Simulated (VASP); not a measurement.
# MgS (F-43m) in VASP: G0W0 quasiparticle levels with PBE

Aim: the G0W0 quasiparticle levels of MgS with PBE.

Program: VASP 6.6.1. These are calculated values, not measurements. Logs are shortened: lines on timing, memory, paths and dates and some standing lists are left out, and cuts for length are marked.

**1. The cell of the first run**

The structure is cubic, space group F-43m (No. 216). The conventional cell has a = 5.662 Å, b = 5.662 Å, c = 5.662 Å, α = 90.00°, β = 90.00°, γ = 90.00°. Mg (site symmetry -43m) has 4 S at 2.45 Å within 3.2 Å. Within 3.2 Å of S (site symmetry -43m) lie 4 Mg at 2.45 Å.

**2. G0W0 quasiparticle levels, PBE**

The input, POSCAR:

```
MgS
1.0
    0.0000000000      2.8308768412      2.8308768412
    2.8308768412      0.0000000000      2.8308768412
    2.8308768412      2.8308768412      0.0000000000
Mg S
1 1
Direct
    0.0000000000      0.0000000000      0.0000000000
    0.2500000000      0.2500000000      0.2500000000
```

The input, INCAR.step1:

```
ALGO = Normal
EDIFF = 1E-8
ENCUT = 500
GGA = PE
ISMEAR = 0
LASPH = T
LCHARG = F
LREAL = F
LWAVE = T
NELM = 100
PREC = Accurate
SIGMA = 0.01
```

The input, INCAR.step2:

```
ALGO = Exact
EDIFF = 1E-8
ENCUT = 500
GGA = PE
ISMEAR = 0
ISTART = 1
LASPH = T
LCHARG = F
LOPTICS = T
LREAL = F
LWAVE = T
NBANDS = 252
NELM = 1
PREC = Accurate
SIGMA = 0.01
```

The input, INCAR.step3:

```
ALGO = EVGW0
EDIFF = 1E-8
ENCUT = 500
ENCUTGW = 180.0
GGA = PE
ISMEAR = 0
ISTART = 1
LASPH = T
LCHARG = F
LREAL = F
LWAVE = F
NBANDS = 252
NBANDSGW = 12
NELMGW = 1
NOMEGA = 96
OMEGAMAX = 20
PREC = Accurate
PRECFOCK = Fast
SIGMA = 0.01
```

The input, KPOINTS:

```
k-points
0
Gamma
  6 6 6
```

Potentials or basis: VASP PAW PBE potentials, release 64 (Mg_GW, S_GW).

Launch:

```
cat potpaw_PBE.64/Mg_GW/POTCAR potpaw_PBE.64/S_GW/POTCAR > POTCAR
cp INCAR.step1 INCAR
mpirun -np 1 vasp_std > vasp.out
cp INCAR.step2 INCAR
mpirun -np 1 vasp_std > vasp.out
cp INCAR.step3 INCAR
mpirun -np 1 vasp_std > vasp.out
```

OUTCAR:

```text
EDIFF = 1E-8
   ENCUT = 500
   ENCUTGW = 180.0
   GGA = PE
   ISMEAR = 0
   ISTART = 1
   LASPH = T
   LREAL = F
   NELMGW = 1
   PREC = Accurate
   PRECFOCK = Fast

 ion  position               nearest neighbor table
   1  0.000  0.000  0.000-   2 2.45   2 2.45   2 2.45   2 2.45
   2  0.250  0.250  0.250-   1 2.45   1 2.45   1 2.45   1 2.45

  LATTYP: Found a face centered cubic cell.
 ALAT       =     5.6617536824

  Lattice vectors:

 A1 = (   0.0000000000,   2.8308768412,   2.8308768412)
 A2 = (   2.8308768412,   0.0000000000,   2.8308768412)
 A3 = (   2.8308768412,   2.8308768412,   0.0000000000)

Analysis of symmetry for initial positions (statically):
=====================================================================
 Subroutine PRICEL returns:
 Original cell was already a primitive cell.

 Routine SETGRP: Setting up the symmetry group for a
 face centered cubic supercell.

 Subroutine GETGRP returns: Found 24 space group operations
 (whereof 24 operations were pure point group operations)
 out of a pool of 48 trial point group operations.

The static configuration has the point symmetry T_d .

Analysis of symmetry for dynamics (positions and initial velocities):
=====================================================================
 Subroutine PRICEL returns:
 Original cell was already a primitive cell.

 Routine SETGRP: Setting up the symmetry group for a
 face centered cubic supercell.

 Subroutine GETGRP returns: Found 24 space group operations
 (whereof 24 operations were pure point group operations)
 out of a pool of 48 trial point group operations.

The dynamic configuration has the point symmetry T_d .

 Subroutine INISYM returns: Found 24 space group operations
 (whereof 24 operations are pure point group operations),
 and found     1 'primitive' translations

----------------------------------------------------------------------------------------

                                     Primitive cell

  volume of cell :      45.3725

  direct lattice vectors                    reciprocal lattice vectors
     0.000000000  2.830876841  2.830876841    -0.176623721  0.176623721  0.176623721
     2.830876841  0.000000000  2.830876841     0.176623721 -0.176623721  0.176623721
     2.830876841  2.830876841  0.000000000     0.176623721  0.176623721 -0.176623721

  length of vectors
     4.003464422  4.003464422  4.003464422     0.305921258  0.305921258  0.305921258

  position of ions in fractional coordinates (direct lattice)
     0.000000000  0.000000000  0.000000000
     0.250000000  0.250000000  0.250000000

  ion indices of the primitive-cell ions
   primitive index   ion index
                 1           1
                 2           2

----------------------------------------------------------------------------------------

 KPOINTS: k-points

Automatic generation of k-mesh.
 Grid dimensions read from file:
 generate k-points for:    6    6    6

 Generating k-lattice:

  Cartesian coordinates                     Fractional coordinates (reciprocal lattice)
    -0.029437287  0.029437287  0.029437287     0.166666667  0.000000000  0.000000000
     0.029437287 -0.029437287  0.029437287     0.000000000  0.166666667  0.000000000
     0.029437287  0.029437287 -0.029437287     0.000000000  0.000000000  0.166666667

  Length of vectors
     0.050986876  0.050986876  0.050986876

  Shift w.r.t. Gamma in fractional coordinates (k-lattice)
     0.000000000  0.000000000  0.000000000

 Subroutine IBZKPT returns following result:
 ===========================================

 Found     16 irreducible k-points:

 Following reciprocal coordinates:
            Coordinates               Weight
  0.000000  0.000000  0.000000      1.000000
  0.166667  0.000000  0.000000      8.000000
  0.333333  0.000000  0.000000      8.000000
  0.500000  0.000000  0.000000      4.000000
  0.166667  0.166667  0.000000      6.000000
  0.333333  0.166667  0.000000     24.000000
[... 8 lines left out ...]
 -0.333333  0.333333  0.166667     24.000000
 -0.333333  0.500000  0.166667     12.000000
   k-points           NKPTS =     16   k-points in BZ     NKDIM =    216   number of bands    NBANDS=    252
   number of dos      NEDOS =    301   number of ions     NIONS =      2
   total plane-waves  NPLWV =  27000
   dimension x,y,z NGX =    30 NGY =   30 NGZ =   30
   dimension x,y,z NGXF=    60 NGYF=   60 NGZF=   60
   ions per type =               1   1
   NGX,Y,Z   is equivalent  to a cutoff of  12.46, 12.46, 12.46 a.u.
   NGXF,Y,Z  is equivalent  to a cutoff of  24.92, 24.92, 24.92 a.u.
 SYSTEM =  unknown system
   PREC   = accura    normal or accurate (medium, high low for compatibility)
   ISTART =      1    job   : 0-new  1-cont  2-samecut
   ICHARG =      0    charge: 1-file 2-atom 10-const
   ISPIN  =      1    spin polarized calculation?
   LNONCOLLINEAR =      F non collinear calculations
   LSORBIT =      F    spin-orbit coupling
   LASPH  =      T    aspherical Exc in radial PAW
   ENCUT  =  500.0 eV  36.75 Ry    6.06 a.u.   7.30  7.30  7.30*2*pi/ulx,y,z
   NELM   =     60;   NELMIN=  2; NELMDL=  0     # of ELM steps
   EDIFF  = 0.1E-07   stopping-criterion for ELM
   LREAL  =      F    real-space projection
   EDIFFG = 0.1E-06   stopping-criterion for IOM
   NSW    =      0    number of steps for IOM
   IBRION =     -1    ionic relax: 0-MD 1-quasi-New 2-CG
   NFREE  =      0    steps in history (QN), initial steepest desc. (CG)
   ISIF   =      0    stress and relaxation
   ISYM   =      3    0-nonsym 1-usesym 2-fastsym
   POTIM  = 0.5000    time-step for ionic-motion
   TEBEG  =    0.0;   TEEND  =   0.0 temperature during run
   PSTRESS=    0.0 pullay stress
   NELECT =       8.0000    total number of electrons
   NUPDOWN=      -1.0000    fix difference up-down
   EMIN   =  10.00;   EMAX   =-10.00  energy-range for DOS
   EFERMI =   0.00;   METHOD = LEGACY
   ISMEAR =     0;   SIGMA  =   0.01  broadening in eV -4-tet -1-fermi 0-gaus
   EFERMI_NEDOS =   21; number of points for ismear=-14 and -15
   IALGO  =     38    algorithm
   IMIX   =      4    mixing-type and parameters
     AMIX     =   0.40;   BMIX     =  1.00
     AMIX_MAG =   1.60;   BMIX_MAG =  1.00
  volume/ion in A,a.u.               =      22.69       153.09
  Fermi-wavevector in a.u.,A,eV,Ry     =   0.917995  1.734760 11.465842  0.842716
  Thomas-Fermi vector in A             =   2.043027
   LORBIT       =      0    0 simple, 1 ext, 2 COOP (PROOUT), +10 PAW based schemes
   GGA     = PE    functional components
   LHFCALC =     T    Hartree Fock is set to
   PRECFOCK=fast      Normal, Fast or Accurate (Low or Medium for compatibility)
   ENCUT4O =  -1.0   cutoff for four orbital integrals eV
   NKREDX  =     1    reduce k-point grid by
   NKREDY  =     1    reduce k-point grid by
   NKREDZ  =     1    reduce k-point grid by
   AEXX    =    1.0000 exact exchange contribution
   HFSCREEN=    0.0000 screening length (either q_TF or 0.3 A-1)
   HFSCREENC=   0.0000 screening length for correlation (either q_TF or 0.3 A-1)
   ENCUTFOCK=  -1.0 apply spherical cutoff to Coloumb kernel
   IVDW    =     0    specifies the selected vdW correction
   LEPSILON=     F    determine dielectric tensor
   LRPA    =     F    only Hartree local field effects (RPA)
   LRPAFORCE           =     F    calculate RPA forces
   ENCUTGW             = 180.0    cutoff for response function in eV
   ENCUTGWSOFT         = 144.0    soft cutoff for Coulomb kernel in GW response function in eV
   ENCUTLF             =  -1.0    cutoff for local field effects
   NELMGW              =     1    number of iterations in solving QP/BSE equation
   NELMHF              =     1    number of iterations in the inner HF iteration
   NKREDLFX            =     1    NKREDLFY  =   1   NKREDLFZ  =   1
 non-spin polarized calculation
 Gauss-broadening in eV      SIGMA  =   0.01
  energy-cutoff  :      500.00
  volume of cell :       45.37
 maximum number of plane-waves:      1167
 NGX is ok and might be reduce to    30
   NGX = 15   NGY = 15   NGZ = 15
 maximum number of plane-waves:       262

 QP shifts <psi_nk| G(iteration)W_0 |psi_nk>: iteration 1
 for sc-GW calculations column KS-energies equals QP-energies in previous step
 and V_xc(KS)=  KS-energies - (<T + V_ion + V_H > + <T+V_H+V_ion>^1  + <V_x>^1)

 k-point   1 :       0.0000    0.0000    0.0000
  band No.  KS-energies  QP-energies   sigma(KS)   V_xc(KS)     V^pw_x(r,r')   Z            occupation Imag(sigma)

      1     -10.1959     -11.1092     -14.2016     -12.8431     -20.9035       0.6722       2.0000       1.2700
      2       1.0746      -0.2124     -14.6065     -12.9218     -16.1041       0.7639       2.0000       0.0358
      3       1.0746      -0.2124     -14.6065     -12.9218     -16.1041       0.7639       2.0000       0.0358
      4       1.0746      -0.2124     -14.6065     -12.9218     -16.1041       0.7639       2.0000       0.0358
      5       4.5309       4.9410      -7.8004      -8.3073      -4.4437       0.8090       0.0000      -0.0515
      6       8.9964       9.7742      -7.8193      -8.8059      -3.8495       0.7883       0.0000      -0.0716
      7       8.9964       9.7742      -7.8193      -8.8059      -3.8495       0.7883       0.0000      -0.0716
      8       8.9964       9.7742      -7.8193      -8.8059      -3.8495       0.7883       0.0000      -0.0716
      9      11.8415      12.6643      -8.4311      -9.5015      -3.9441       0.7687       0.0000      -0.1240
     10      11.8415      12.6643      -8.4311      -9.5015      -3.9441       0.7687       0.0000      -0.1240
     11      14.7963      15.0674      -6.3300      -6.6870      -1.4308       0.7594       0.0000      -0.3199
     12      15.0045      15.1419      -6.6821      -6.8618      -1.5622       0.7645       0.0000      -0.5245

 k-point   2 :       0.1667    0.0000    0.0000
  band No.  KS-energies  QP-energies   sigma(KS)   V_xc(KS)     V^pw_x(r,r')   Z            occupation Imag(sigma)
[... 225 lines left out ...]
      1      -9.2890     -10.1149     -14.9143     -13.6970     -21.3877       0.6785       2.0000       1.0257
      2      -1.4303      -2.8430     -12.8741     -10.9577     -15.1184       0.7372       2.0000       0.0689
      3      -0.4785      -1.8847     -13.3892     -11.5125     -15.3203       0.7493       2.0000       0.0516
      4      -0.1805      -1.5621     -13.3961     -11.5640     -15.2016       0.7541       2.0000       0.0464
      5       6.0520       6.4469      -7.3433      -7.8353      -3.8851       0.8025       0.0000      -0.0574
      6       7.9037       8.6256      -8.0593      -8.9666      -4.3057       0.7957       0.0000      -0.0636
      7      10.4497      11.0252      -7.6521      -8.4067      -3.2150       0.7627       0.0000      -0.1133
      8      10.4519      11.1723      -8.9124      -9.8574      -4.5005       0.7623       0.0000      -0.0997
      9      13.5841      14.0855      -8.1338      -8.8201      -2.8209       0.7306       0.0000      -0.3031
     10      14.7542      15.7089      -9.9460     -11.2307      -4.5580       0.7431       0.0000      -0.3141
     11      14.8893      15.3666      -8.4995      -9.1425      -3.1517       0.7423       0.0000      -0.3852
     12      15.9276      16.7052      -9.3017     -10.3396      -3.8100       0.7492       0.0000      -0.4667
```

Wall time 15 min (1 thread of Intel Xeon 6975P-C (Granite Rapids), shared host); peak memory 1.5 GiB.

What came out:

- Quasiparticle gap: 5.15 eV
- Least direct quasiparticle gap: 5.15 eV
- Band gap of the starting levels on the mesh: 3.46 eV
- Least direct gap of the starting levels on the mesh: 3.46 eV

Caveat: bands, screening cutoff and mesh are small and nothing is extrapolated, so the quasiparticle values aren't converged; the structure was generated, so it needn't be the stable form of MgS.
